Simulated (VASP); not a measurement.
Here is a VASP 6.6.1 calculation.

The input INCAR:

```
ALGO     = Normal         # electronic algorithm
EDIFF    = 1E-6           # SCF threshold, eV
ENCUT    = 520            # plane-wave cutoff, eV
GGA      = PE             # functional
ISIF     = 2              # what is computed and relaxed
ISMEAR   = 0              # smearing method
LASPH    = True           # aspherical terms in the spheres
LCHARG   = True           # write CHGCAR
LELF     = True           # ELF
LREAL    = False          # projectors in reciprocal space
LVHAR    = True         
LWAVE    = False          # write WAVECAR
NBANDS   = 25             # bands
NELM     = 60             # most SCF steps
PREC     = Accurate       # precision mode
SIGMA    = 0.1            # smearing width, eV
```

The input KPOINTS:

```
k-points
0
Gamma
  6 6 4
```

Contents of POSCAR:

```
Al2NF3
1.0
    3.0730172740      0.0000000000      0.0000000000
   -1.5365086370      2.6613110255      0.0000000000
    0.0000000000      0.0000000000      6.7617983701
Al N F
2 1 3
Direct
    0.3333333333      0.6666666667      0.1750687342
    0.6666666667      0.3333333333      0.8249312658
    0.0000000000      0.0000000000      0.0000000000
    0.3333333333      0.6666666667      0.7272350776
    0.6666666667      0.3333333333      0.2727649224
    0.0000000000      0.0000000000      0.5000000000
```

Potentials or basis: VASP PAW PBE potentials, release 64 (Al, N, F).

The run is started by

```console
$ cat potpaw_PBE.64/Al/POTCAR potpaw_PBE.64/N/POTCAR potpaw_PBE.64/F/POTCAR > POTCAR
$ mpirun -np 1 vasp_std > vasp.out
```

**Question.** What does it give for the largest force?

**Answer.** 0.026 eV/Å.

**Question.** Predict the pressure.

**Answer.** -0.1 GPa.

**Question.** What does it give for the band gap on the k mesh?

**Answer.** 2.57 eV.

Forces on the atoms (eV/Å):
```
Al   0.000  0.000  0.026
Al   0.000  0.000 -0.026
N    0.000  0.000  0.000
F    0.000  0.000  0.021
F    0.000  0.000 -0.021
F    0.000  0.000  0.000
```

Cost: the PBE single point behind this (6 atoms in its input) took 11 s (wall time) on one MPI rank of Intel Xeon 6975P-C (Granite Rapids). The host was shared, so the time is rough.
